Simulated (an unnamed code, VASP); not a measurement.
# One calculation of Be, two programs

INCAR

```
SYSTEM = Be
  ALGO = Normal
  EDIFF = 1E-7
  EDIFFG = -0.01
  ENCUT = 600
  GGA = PE
  IBRION = 2
  ISIF = 3
  ISMEAR = -1
  LASPH = .True.
  LCHARG = .False.
  LREAL = .False.
  LWAVE = .False.
  NELM = 100
  NSW = 80
  PREC = Accurate
  SIGMA = 0.1
```

The input KPOINTS:

```
k-points
0
Gamma
  12 12 12
  0 0 0
```

File POSCAR:

```
Be
1.0
    0.0000000000      2.2207471934      2.2207471934
    2.2207471934      0.0000000000      2.2207471934
    2.2207471934      2.2207471934      0.0000000000
Be
2
Direct
    0.1250000000      0.1250000000      0.1250000000
    0.8750000000      0.8750000000      0.8750000000
```

Input for the unnamed code:

```yaml
crystal:
  lattice:
    - [0.0, 2.2207471934, 2.2207471934]
    - [2.2207471934, 0.0, 2.2207471934]
    - [2.2207471934, 2.2207471934, 0.0]
  atoms:
    - { symbol: Be, position: [0.125, 0.125, 0.125] }
    - { symbol: Be, position: [0.875, 0.875, 0.875] }
hamiltonian:
  xc: pbe
  pseudopotentials:
    kind: paw
    paw:
      Be: "pseudopotentials/Be.paw"
basis:
  ecutwfc: 420
  fft_grid_basis: typed
kpoints:
  mp_grid: { grid: [12, 12, 12], shift: [0, 0, 0] }
magnetization:
  spin_polarized: false
scf:
  occupations: { method: fermi_dirac, width: 0.1 }
relax:
  max_steps: 60
  f_tol: 0.01
  cell: {}
```

Alike in both runs: task relaxation of cell and atoms; functional PBE; k mesh 12 × 12 × 12; occupations fermi-dirac, width 0.1 eV; no spin polarisation.

```csv
,VASP,unnamed code
version,VASP 6.6.1,unnamed code
potentials or method,"VASP PAW PBE potentials, release 64 (Be), cutoff 600 eV","plane waves (420 eV) with PAW, scalar-relativistic"
valence electrons in the cell,4,4
```

The unnamed code gave:

| Item | Value |
| --- | --- |
| relaxed volume (Å³/atom) | 14.70 |
| relaxed cell length with the largest relative difference (Å) | 3.464 |

Q: Estimate VASP's values.

A: Relaxed volume (Å³/atom): 14.70; relaxed cell length with the largest relative difference (Å): 3.465.

Noted on VASP's run: the volume moved by over 15 %.

How long it took:

- unnamed code: 9.8 s of wall time on 1 thread of an Intel Xeon Platinum 8259CL (Skylake/Cascade Lake), started by `dft run input.yaml --threads 1 --pin off --max-ram 3584MiB --backend cpu --events-out ev --progress --plain --runs-dir out`.

Each time is that of a single run on a host shared with other jobs, which can slow it. The unnamed code's time covers its whole relaxation, of 8 steps. The unnamed code was a development build.
